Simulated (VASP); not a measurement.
A run of VASP 6.6.1:

The input INCAR:

```
  PREC = Accurate
  ENCUT = 500
  EDIFF = 1E-6
  ISMEAR = -1
  SIGMA = 0.1
  LREAL = F
  LASPH = T
  NELM = 120
  ALGO = Normal
  ISIF = 2
  LWAVE = F
  LCHARG = F
  GGA = CA
  NBANDS = 32
  GGA_COMPAT = F
```

KPOINTS

```
Automatic mesh
0
Gamma
  5 5 5
```

Contents of POSCAR:

```
Ti3Ag
1.0
    4.7371532803      0.0000000000      0.0000000000
    0.0000000000      4.7371532803      0.0000000000
    0.0000000000      0.0000000000      4.7371532803
Ag Ti
1 3
Direct
    0.0000000000      0.0000000000      0.0000000000
    0.5000000000      0.0000000000      0.0000000000
    0.0000000000      0.0000000000      0.5000000000
    0.0000000000      0.5000000000      0.0000000000
```

Potentials or basis: VASP PAW LDA potentials, release 64 (Ag, Ti_sv).

Launch:

```sh
$ cat potpaw_LDA.64/Ag/POTCAR potpaw_LDA.64/Ti_sv/POTCAR > POTCAR
$ mpirun -np 1 vasp_std > vasp.out
```

Hardware: 1 thread of Intel Xeon 8481C, with other jobs on the host.

Task: How long does it take, and how much memory?

Result: Wall time 23 s on 1 thread of Intel Xeon 8481C, on a shared host, peak memory 0.18 GiB. Counts: scf iterations 14, k points 10.
